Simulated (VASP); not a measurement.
Crystal: AlAs.

```xyz
2
Lattice="0.0000 2.8676 2.8676 2.8676 0.0000 2.8676 2.8676 2.8676 0.0000" Properties=species:S:1:pos:R:3 pbc="T T T"
As    4.3015    4.3015    4.3015
Al    0.0000    0.0000    0.0000
```

Base run:

```yaml
Program: VASP 6.6.1
Functional: BLYP
Dispersion: D4
Potentials_or_basis: VASP PAW PBE potentials, release 64 (As, Al)
Cutoff: 500 eV
k_mesh: 8 × 8 × 8
Occupations: fermi-dirac, width 0.05 eV
Spin: no spin polarisation
```

Its results: band gap on the k mesh 1.75 eV (least direct gap 1.79 eV); pressure -2.3 GPa.

Q: The run is repeated on the same cell with these changes: functional from BLYP to RPBE; dispersion from D4 to none. What comes out?

A: Band gap on the k mesh 1.58 eV (least direct gap 1.89 eV); pressure 1.3 GPa.

Several settings changed at once.

Caveats: the PAW data sets were made with another functional, which shifts forces and pressure a little.

A k mesh can miss the band edges.

Wall time of the runs with 2 atoms in the input: RPBE single point, 26 s; BLYP+D4 single point, 40 s. They ran on one MPI rank of Intel Xeon 8259CL. Launch command: `mpirun -np 1 vasp_std > vasp.out`. The times give a sense of scale, and aren't a controlled comparison. The hosts were shared with other jobs.
